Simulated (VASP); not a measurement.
SrTe, 2 atoms in the cell. The structure is cubic, space group Pm-3m (No. 221). The conventional cell has a = 4.079 Å, b = 4.079 Å, c = 4.079 Å, α = 90.00°, β = 90.00°, γ = 90.00°. Sr (site symmetry m-3m) has 8 Te at 3.53 Å and 6 Sr at 4.08 Å within 4.6 Å. Within 4.6 Å of Te (site symmetry m-3m) lie 8 Sr at 3.53 Å and 6 Te at 4.08 Å. 

```yaml
Program: VASP 6.6.1
Task: single point
Functional: PBE
Potentials_or_basis: VASP PAW PBE potentials, release 64 (Sr_sv, Te)
Cutoff: 500 eV
k_mesh: 4 × 4 × 4
Occupations: gaussian, width 0.5 eV
Spin: no spin polarisation
Dipole_correction: no
Further_INCAR_settings: ALGO = Normal; EDIFF = 1e-06; NBANDS = 15
```

Potentials or basis: VASP PAW PBE potentials, release 64 (Sr_sv, Te).

The run is started by

```console
$ cat potpaw_PBE.64/Sr_sv/POTCAR potpaw_PBE.64/Te/POTCAR > POTCAR
$ mpirun -np 1 vasp_std > vasp.out
```

Hardware: 1 thread of Intel Xeon 8259CL, with other jobs on the host.

**Question.** How long does it take, and how much memory?

**Answer.** Wall time 20 s on 1 thread of Intel Xeon 8259CL, with other jobs on the host, peak memory 0.17 GiB. Counts: scf iterations 12, k points 10.
